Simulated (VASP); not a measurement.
# K2HBr6 (Fm-3m) in VASP: single point with PBE

Aim: the single point of K2HBr6 with PBE.

All numbers are computed with VASP 6.6.1; they aren't measurements. Logs are shortened: lines on timing, memory, paths and dates and some standing lists are left out, and cuts for length are marked.

**1. The cell of the first run**

The structure is cubic, space group Fm-3m (No. 225). Conventional cell: a = 10.022 Å, b = 10.022 Å, c = 10.022 Å, α = 90.00°, β = 90.00°, γ = 90.00°. K (site symmetry -43m) has 12 Br at 3.54 Å and 4 H at 4.34 Å within 4.7 Å. Within 3.2 Å of Br (site symmetry 4mm) lie 1 H at 2.45 Å. Within 3.2 Å of H (site symmetry m-3m) lie 6 Br at 2.45 Å.

**2. Single point, PBE**

The input, INCAR:

```
ALGO = Normal
EDIFF = 1E-6
ENCUT = 500
GGA = PE
GGA_COMPAT = F
ISIF = 2
ISMEAR = -1
LASPH = T
LCHARG = F
LREAL = F
LWAVE = F
NBANDS = 40
NELM = 120
PREC = Accurate
SIGMA = 0.0392
```

The input, KPOINTS:

```
k-points
0
Gamma
  6 6 6
```

The input, POSCAR:

```
K2HBr6
1.0
    0.0000000000      5.0112034750      5.0112034750
    5.0112034750      0.0000000000      5.0112034750
    5.0112034750      5.0112034750      0.0000000000
K Br H
2 6 1
Direct
    0.2500000000      0.2500000000      0.2500000000
    0.7500000000      0.7500000000      0.7500000000
    0.7553021896      0.2446978104      0.2446978104
    0.2446978104      0.7553021896      0.2446978104
    0.2446978104      0.7553021896      0.7553021896
    0.7553021896      0.2446978104      0.7553021896
    0.2446978104      0.2446978104      0.7553021896
    0.7553021896      0.7553021896      0.2446978104
    0.0000000000      0.0000000000      0.0000000000
```

Potentials or basis: VASP PAW PBE potentials, release 64 (K_sv, Br, H).

On the command line:

```bash
$ cat potpaw_PBE.64/K_sv/POTCAR potpaw_PBE.64/Br/POTCAR potpaw_PBE.64/H/POTCAR > POTCAR
$ mpirun -np 1 vasp_std > vasp.out
```

OUTCAR:

```text
EDIFF = 1E-6
   ENCUT = 500
   GGA = PE
   ISIF = 2
   ISMEAR = -1
   LASPH = T
   LREAL = F
   NELM = 120
   PREC = Accurate

 ion  position               nearest neighbor table
   1  0.250  0.250  0.250-
   2  0.750  0.750  0.750-
   3  0.755  0.245  0.245-
   4  0.245  0.755  0.245-
   5  0.245  0.755  0.755-
   6  0.755  0.245  0.755-
   7  0.245  0.245  0.755-
   8  0.755  0.755  0.245-
   9  0.000  0.000  0.000-

  LATTYP: Found a face centered cubic cell.
 ALAT       =    10.0224069500

  Lattice vectors:

 A1 = (   0.0000000000,   5.0112034750,   5.0112034750)
 A2 = (   5.0112034750,   0.0000000000,   5.0112034750)
 A3 = (   5.0112034750,   5.0112034750,   0.0000000000)

Analysis of symmetry for initial positions (statically):
=====================================================================
 Subroutine PRICEL returns:
 Original cell was already a primitive cell.

 Routine SETGRP: Setting up the symmetry group for a
 face centered cubic supercell.

 Subroutine GETGRP returns: Found 48 space group operations
 (whereof 48 operations were pure point group operations)
 out of a pool of 48 trial point group operations.

The static configuration has the point symmetry O_h .

Analysis of symmetry for dynamics (positions and initial velocities):
=====================================================================
 Subroutine PRICEL returns:
 Original cell was already a primitive cell.

 Routine SETGRP: Setting up the symmetry group for a
 face centered cubic supercell.

 Subroutine GETGRP returns: Found 48 space group operations
 (whereof 48 operations were pure point group operations)
 out of a pool of 48 trial point group operations.

The dynamic configuration has the point symmetry O_h .

 Subroutine INISYM returns: Found 48 space group operations
 (whereof 48 operations are pure point group operations),
 and found     1 'primitive' translations

----------------------------------------------------------------------------------------

                                     Primitive cell

  volume of cell :     251.6843

  direct lattice vectors                    reciprocal lattice vectors
     0.000000000  5.011203475  5.011203475    -0.099776431  0.099776431  0.099776431
     5.011203475  0.000000000  5.011203475     0.099776431 -0.099776431  0.099776431
     5.011203475  5.011203475  0.000000000     0.099776431  0.099776431 -0.099776431

  length of vectors
     7.086911918  7.086911918  7.086911918     0.172817849  0.172817849  0.172817849

  position of ions in fractional coordinates (direct lattice)
     0.250000000  0.250000000  0.250000000
     0.750000000  0.750000000  0.750000000
     0.755302190  0.244697810  0.244697810
     0.244697810  0.755302190  0.244697810
     0.244697810  0.755302190  0.755302190
     0.755302190  0.244697810  0.755302190
     0.244697810  0.244697810  0.755302190
     0.755302190  0.755302190  0.244697810
     0.000000000  0.000000000  0.000000000

  ion indices of the primitive-cell ions
   primitive index   ion index
                 1           1
                 2           2
                 3           3
                 4           4
                 5           5
                 6           6
                 7           7
                 8           8
                 9           9

----------------------------------------------------------------------------------------

 KPOINTS: k-points

Automatic generation of k-mesh.
 Grid dimensions read from file:
 generate k-points for:    6    6    6

 Generating k-lattice:

  Cartesian coordinates                     Fractional coordinates (reciprocal lattice)
    -0.016629405  0.016629405  0.016629405     0.166666667  0.000000000  0.000000000
     0.016629405 -0.016629405  0.016629405     0.000000000  0.166666667  0.000000000
     0.016629405  0.016629405 -0.016629405     0.000000000  0.000000000  0.166666667

  Length of vectors
     0.028802975  0.028802975  0.028802975

  Shift w.r.t. Gamma in fractional coordinates (k-lattice)
     0.000000000  0.000000000  0.000000000

 Subroutine IBZKPT returns following result:
 ===========================================

 Found     16 irreducible k-points:

 Following reciprocal coordinates:
            Coordinates               Weight
  0.000000  0.000000  0.000000      1.000000
  0.166667  0.000000  0.000000      8.000000
  0.333333  0.000000  0.000000      8.000000
  0.500000  0.000000  0.000000      4.000000
  0.166667  0.166667  0.000000      6.000000
  0.333333  0.166667  0.000000     24.000000
[... 8 lines left out ...]
 -0.333333  0.333333  0.166667     24.000000
 -0.333333  0.500000  0.166667     12.000000
   k-points           NKPTS =     16   k-points in BZ     NKDIM =     16   number of bands    NBANDS=     40
   number of dos      NEDOS =    301   number of ions     NIONS =      9
   total plane-waves  NPLWV = 157464
   dimension x,y,z NGX =    54 NGY =   54 NGZ =   54
   dimension x,y,z NGXF=   108 NGYF=  108 NGZF=  108
   ions per type =               2   6   1
   NGX,Y,Z   is equivalent  to a cutoff of  12.67, 12.67, 12.67 a.u.
   NGXF,Y,Z  is equivalent  to a cutoff of  25.33, 25.33, 25.33 a.u.
 SYSTEM =  unknown system
   PREC   = accura    normal or accurate (medium, high low for compatibility)
   ISTART =      0    job   : 0-new  1-cont  2-samecut
   ICHARG =      2    charge: 1-file 2-atom 10-const
   ISPIN  =      1    spin polarized calculation?
   LNONCOLLINEAR =      F non collinear calculations
   LSORBIT =      F    spin-orbit coupling
   LASPH  =      T    aspherical Exc in radial PAW
   ENCUT  =  500.0 eV  36.75 Ry    6.06 a.u.  12.92 12.92 12.92*2*pi/ulx,y,z
   NELM   =    120;   NELMIN=  2; NELMDL= -5     # of ELM steps
   EDIFF  = 0.1E-05   stopping-criterion for ELM
   LREAL  =      F    real-space projection
   EDIFFG = 0.1E-04   stopping-criterion for IOM
   NSW    =      0    number of steps for IOM
   IBRION =     -1    ionic relax: 0-MD 1-quasi-New 2-CG
   NFREE  =      0    steps in history (QN), initial steepest desc. (CG)
   ISIF   =      2    stress and relaxation
   ISYM   =      2    0-nonsym 1-usesym 2-fastsym
   POTIM  = 0.5000    time-step for ionic-motion
   TEBEG  =    0.0;   TEEND  =   0.0 temperature during run
   PSTRESS=    0.0 pullay stress
   NELECT =      61.0000    total number of electrons
   NUPDOWN=      -1.0000    fix difference up-down
   EMIN   =  10.00;   EMAX   =-10.00  energy-range for DOS
   EFERMI =   0.00;   METHOD = LEGACY
   ISMEAR =    -1;   SIGMA  =   0.04  broadening in eV -4-tet -1-fermi 0-gaus
   EFERMI_NEDOS =   21; number of points for ismear=-14 and -15
   IALGO  =     38    algorithm
   IMIX   =      4    mixing-type and parameters
     AMIX     =   0.40;   BMIX     =  1.00
     AMIX_MAG =   1.60;   BMIX_MAG =  1.00
  volume/ion in A,a.u.               =      27.96       188.72
  Fermi-wavevector in a.u.,A,eV,Ry     =   1.020703  1.928849 14.175022  1.041835
  Thomas-Fermi vector in A             =   2.154287
   LORBIT       =      0    0 simple, 1 ext, 2 COOP (PROOUT), +10 PAW based schemes
   GGA     = PE    functional components
   LHFCALC =     F    Hartree Fock is set to
   AEXX    =    0.0000 exact exchange contribution
   IVDW    =     0    specifies the selected vdW correction
   LEPSILON=     F    determine dielectric tensor
   LRPA    =     F    only Hartree local field effects (RPA)
 non-spin polarized calculation
  energy-cutoff  :      500.00
  volume of cell :      251.68
 maximum number of plane-waves:      6418
 NGX is ok and might be reduce to    54

 number of electron      60.9999998 magnetization

 Free energy of the ion-electron system (eV)
  ---------------------------------------------------
  ext. energy  EPLUGINS =         0.00000000
  ---------------------------------------------------
  free energy    TOTEN  =       -18.56335948 eV

  energy without entropy =      -18.45624543  energy(sigma->0) =      -18.50980245

 E-fermi :  -0.0632     XC(G=0):  -8.3411

 val. band max:       -0.0647919244   @ k =   0.5000   0.3333   0.1667
 cond. band min:      -0.0624254792   @ k =  -0.1667   0.1667   0.0000
 fundamental gap:      0.0023664452
 Fermi energy:        -0.0631577498

 k-point     1 :       0.0000    0.0000    0.0000
  band No.  band energies     occupation
      1     -28.5770      2.00000
      2     -28.5749      2.00000
      3     -14.1477      2.00000
      4     -13.4370      2.00000
      5     -13.4370      2.00000
      6     -13.4370      2.00000
[... 32 lines left out ...]
     39       7.1920      0.00000
     40       7.1958      0.00000

 k-point     2 :       0.1667    0.0000    0.0000
  band No.  band energies     occupation
      1     -28.5768      2.00000
      2     -28.5750      2.00000
      3     -14.1154      2.00000
      4     -13.4990      2.00000
      5     -13.4214      2.00000
      6     -13.4214      2.00000
[... 32 lines left out ...]
     39       7.3512      0.00000
     40       7.4109      0.00000

 k-point     3 :       0.3333    0.0000    0.0000
  band No.  band energies     occupation
      1     -28.5764      2.00000
      2     -28.5754      2.00000
      3     -14.0254      2.00000
      4     -13.6446      2.00000
      5     -13.3776      2.00000
      6     -13.3776      2.00000
[... 509 lines left out ...]
  band No.  band energies     occupation
      1     -28.5759      2.00000
      2     -28.5759      2.00000
      3     -13.8990      2.00000
      4     -13.7006      2.00000
      5     -13.4540      2.00000
      6     -13.4473      2.00000
[... 32 lines left out ...]
     39       7.8974      0.00000
     40       8.1037      0.00000

 k-point    16 :      -0.3333    0.5000    0.1667
  band No.  band energies     occupation
      1     -28.5761      2.00000
      2     -28.5757      2.00000
      3     -13.8959      2.00000
      4     -13.6421      2.00000
      5     -13.4922      2.00000
      6     -13.4782      2.00000
[... 32 lines left out ...]
     39       8.0052      0.00000
     40       8.1436      0.00000

------------------------ aborting loop because EDIFF is reached ----------------------------------------

  FORCE on cell =-STRESS in cart. coord.  units (eV):
  Direction    XX          YY          ZZ          XY          YZ          ZX
  --------------------------------------------------------------------------------------
  -------------------------------------------------------------------------------------
  Total       -0.0228857     -0.0228857     -0.0228857      0.0000000      0.0000000     -0.0000000
  in kB       -0.1456862     -0.1456862     -0.1456862      0.0000000      0.0000000     -0.0000000
  external PRESSURE =      -0.1456862 kB  Pullay stress =       0.0000000 kB

 VOLUME and BASIS-vectors are now :
 -----------------------------------------------------------------------------
  energy-cutoff  :      500.00
  volume of cell :      251.68
      direct lattice vectors                 reciprocal lattice vectors
     0.000000000  5.011203475  5.011203475    -0.099776431  0.099776431  0.099776431
     5.011203475  0.000000000  5.011203475     0.099776431 -0.099776431  0.099776431
     5.011203475  5.011203475  0.000000000     0.099776431  0.099776431 -0.099776431

 POSITION                                       TOTAL-FORCE (eV/Angst)
 -----------------------------------------------------------------------------------
      2.50560      2.50560      2.50560        -0.000000      0.000000      0.000000
      7.51681      7.51681      7.51681        -0.000000      0.000000      0.000000
      2.45246      5.01120      5.01120        -0.012691      0.000000      0.000000
      5.01120      2.45246      5.01120        -0.000000     -0.012691      0.000000
      7.56995      5.01120      5.01120         0.012691      0.000000      0.000000
      5.01120      7.56995      5.01120        -0.000000      0.012691      0.000000
      5.01120      5.01120      2.45246        -0.000000      0.000000     -0.012691
      5.01120      5.01120      7.56995        -0.000000      0.000000      0.012691
      0.00000      0.00000      0.00000        -0.000000      0.000000      0.000000
 -----------------------------------------------------------------------------------
    total drift:                               -0.000000     -0.000000      0.000000

  FREE ENERGIE OF THE ION-ELECTRON SYSTEM (eV)
  ---------------------------------------------------
  free  energy   TOTEN  =       -18.5633594777 eV

  energy  without entropy=      -18.4562454277  energy(sigma->0) =      -18.50980245
```

Wall time 3.6 min (1 thread of Intel Xeon (Emerald Rapids), shared host); peak memory 0.47 GiB.

Results:

```
Free energy            : -18.5634 eV
Pressure               : 0.0 GPa
Largest force          : 0.013 eV/Å
Band gap on the k mesh : zero (an odd number of electrons rules out a gap without spin polarisation)
```

Forces on the atoms (eV/Å):
```
K    0.000  0.000  0.000
K    0.000  0.000  0.000
Br  -0.013  0.000  0.000
Br   0.000 -0.013  0.000
Br   0.013  0.000  0.000
Br   0.000  0.013  0.000
Br   0.000  0.000 -0.013
Br   0.000  0.000  0.013
H    0.000  0.000  0.000
```

Levels at points of the mesh, in eV from the Fermi level:
```tsv
k point	band 27	band 28	band 29	band 30	band 31	band 32	band 33	band 34
(0.00, 0.00, 0.00)	0.09	0.10	0.10	0.17	0.17	0.17	1.15	4.79
(0.50, 0.00, 0.00)	-0.44	-0.31	0.01	0.01	0.08	0.08	1.97	6.48
(0.50, 0.50, 0.00)	-1.15	-1.15	-0.23	-0.23	0.08	0.14	2.28	6.81
```

Caveat: an odd number of electrons without spin polarisation forces a metal; a magnetic or distorted state may lie lower.
